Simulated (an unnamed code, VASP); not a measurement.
## ZnO in VASP and in the unnamed code

INCAR

```
  PREC = Accurate
  ENCUT = 1340
  EDIFF = 1E-6
  ISMEAR = 0
  SIGMA = 0.05
  LREAL = F
  LASPH = T
  NELM = 120
  ALGO = Normal
  ISIF = 2
  LWAVE = F
  LCHARG = T
  GGA = PS
  LELF = T
  LVHAR = T
  NBANDS = 26
  GGA_COMPAT = F
```

Contents of KPOINTS:

```
regular mesh
0
Gamma
  9 9 6
```

POSCAR

```
ZnO
1.0
    3.1501585339      0.0000000000      0.0000000000
   -1.5750792669      2.7281173164      0.0000000000
    0.0000000000      0.0000000000      5.0849839303
Zn O
2 2
Direct
    0.3333333333      0.6666666667      0.0015754465
    0.6666666667      0.3333333333      0.5015754465
    0.3333333333      0.6666666667      0.3805245535
    0.6666666667      0.3333333333      0.8805245535
```

Input for the unnamed code:

```yaml
crystal:
  lattice:
    - [3.1501585339, 0.0, 0.0]
    - [-1.5750792669, 2.7281173164, 0.0]
    - [0.0, 0.0, 5.0849839303]
  atoms:
    - { symbol: Zn, position: [0.3333333333, 0.6666666667, 0.0015754465] }
    - { symbol: Zn, position: [0.6666666667, 0.3333333333, 0.5015754465] }
    - { symbol: O, position: [0.3333333333, 0.6666666667, 0.3805245535] }
    - { symbol: O, position: [0.6666666667, 0.3333333333, 0.8805245535] }
basis:
  ecutwfc: 520.0
kpoints:
  mp_grid: { grid: [9, 9, 6] }
hamiltonian:
  xc: pbesol
  pseudopotentials: { kind: paw, paw: { folder: soft_1 } }
scf:
  occupations: { method: gaussian, width: 0.05 }
output:
  forces: true
  stress: true
  eigenvalues: true
  write_density: true
  write_potential: true
  elf: true
  volumetric_format: npy
```

Change from the starting cell: mode 4 frozen in at +0.000 Å, equal normal strain along x, y and z -0.0250.

Alike in both runs: task single point; functional PBEsol; k mesh 9 × 9 × 6; occupations gaussian, width 0.05 eV; no spin polarisation.

```csv
,VASP,unnamed code
version,VASP 6.6.1,unnamed code
potentials or method,"VASP PAW PBE potentials, release 64 (Zn, O_h)","scalar-relativistic, plane waves, PAW"
plane-wave cutoff (eV),1340,520
valence electrons in the cell,36,36
```

The unnamed code gave:

| Quantity | Value |
| --- | --- |
| gap on the k mesh at the Fermi level (eV) | 0.80 |
| least direct gap on the mesh (eV) | 0.80 |
| pressure (GPa) | 13.0 |
| rms of the force components (eV/Å) | 0.003 |

Q: What did VASP give for the same quantities?

A: gap on the k mesh at the Fermi level (eV): 0.80; least direct gap on the mesh (eV): 0.80; pressure (GPa): 14.0; rms of the force components (eV/Å): 0.004.

VASP's potentials were made for PBE, not for PBEsol, and the unnamed code warns of the same on its side. Atom by atom the forces differ by 0.001 eV/Å (rms over components).

Run times:

- unnamed code: 4.4 s of wall time on 1 thread of an Intel Xeon 6975P-C (Granite Rapids), started by `dft run input.yaml --threads 1 --pin off --max-ram 2048MiB --backend cpu --events-out ev --progress --plain --runs-dir out`.

Each time is that of a single run on a shared host, so it is rough. A time includes anything else that the run computed. The unnamed code was a development build.
